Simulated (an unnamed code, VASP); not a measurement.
## Two plane-wave programs on Hf4WSe2

File INCAR:

```
SYSTEM = Hf4WSe2
PREC = Accurate
ENCUT = 400
EDIFF = 1E-6
ISMEAR = 1
SIGMA = 0.1
LREAL = .FALSE.
LASPH = .TRUE.
NELM = 120
ALGO = Normal
ISIF = 2
LWAVE = .FALSE.
LCHARG = .FALSE.
LDIPOL = .TRUE.
IDIPOL = 3
DIPOL = 0.5 0.5 0.506
GGA = PS
IVDW = 12
NBANDS = 42
GGA_COMPAT = .FALSE.
NELMDL = -8
```

The input KPOINTS:

```
regular mesh
0
G
  18 18 1
  0 0 0
```

Contents of POSCAR:

```
Hf4WSe2
1.0
    3.2404416009      0.0000000000      0.0000000000
   -1.6202208004      2.8063047459      0.0000000000
    0.0000000000      0.0000000000     27.6554155928
Hf Se W
4 2 1
Direct
    0.3333333333      0.6666666667      0.2531149813
    0.6666666667      0.3333333333      0.3354926056
    0.3333333333      0.6666666667      0.4271426846
    0.6666666667      0.3333333333      0.5113437427
    0.6666666667      0.3333333333      0.6101176166
    0.6666666667      0.3333333333      0.7325412560
    0.0000000000      1.0000000000      0.6719079472
```

Input for the unnamed code:

```yaml
crystal:
  lattice:
    - [3.2404416009, 0.0, 0.0]
    - [-1.6202208004, 2.8063047459, 0.0]
    - [0.0, 0.0, 27.6554155928]
  atoms:
    - { symbol: Hf, position: [0.3333333333, 0.6666666667, 0.2531149813] }
    - { symbol: Hf, position: [0.6666666667, 0.3333333333, 0.3354926056] }
    - { symbol: Hf, position: [0.3333333333, 0.6666666667, 0.4271426846] }
    - { symbol: Hf, position: [0.6666666667, 0.3333333333, 0.5113437427] }
    - { symbol: Se, position: [0.6666666667, 0.3333333333, 0.6101176166] }
    - { symbol: W, position: [0.0, 1.0, 0.6719079472] }
    - { symbol: Se, position: [0.6666666667, 0.3333333333, 0.732541256] }
basis:
  ecutwfc: 420
kpoints:
  mp_grid: { grid: [18, 18, 1] }
hamiltonian:
  xc: pbesol
  dispersion: d3bj
scf:
  occupations: { method: methfessel_paxton, width: 0.1 }
  n_extra_bands: 8
  max_iter: 160
output:
  forces: true
  eigenvalues: true
  write_density: true
  write_potential: true
  elf: true
  volumetric_format: npy
efield:
  axis: 3
  dipole_correction: true
```

Alike in both runs: task single point; functional PBEsol; dispersion D3(BJ); k mesh 18 × 18 × 1; occupations methfessel-paxton of order 1, width 0.1 eV; no spin polarisation.

|  | VASP | unnamed code |
| --- | --- | --- |
| version | VASP 6.6.1 | unnamed code |
| potentials or method | VASP PAW PBE potentials, release 64 (Hf_pv, Se, W_sv), cutoff 400 eV | scalar-relativistic, plane waves, PAW |
| valence electrons in the cell | 66 | 150 |

The unnamed code gave:

```
gap on the k mesh at the Fermi level (eV) : none
rms of the force components (eV/Å)        : 0.023
```

Task: Which values does VASP return?

Result: gap on the k mesh at the Fermi level (eV): none; rms of the force components (eV/Å): 0.024.

VASP's potentials were made for PBE, not for PBEsol. A gap of «none» marks a metal or a gap that the smearing closes. VASP's potentials hold 66 valence electrons a cell and the unnamed code's 150, so a difference there can come from the potentials and not from the codes. The unnamed code's warnings: vacuum density over bound, xc potential rough in thin density.

Neither program's run includes spin-orbit coupling.

Run times:

- unnamed code: 23 s of wall time on 2 threads of an AMD EPYC 9R45 (Zen 5), started by `dft run input.yaml --threads 2 --pin off --max-ram 5120MiB --backend cpu --events-out ev --progress --plain --runs-dir out`.

Each time is that of a single run on a shared host, so it is rough. A time includes anything else that the run computed. The unnamed code was a development build.
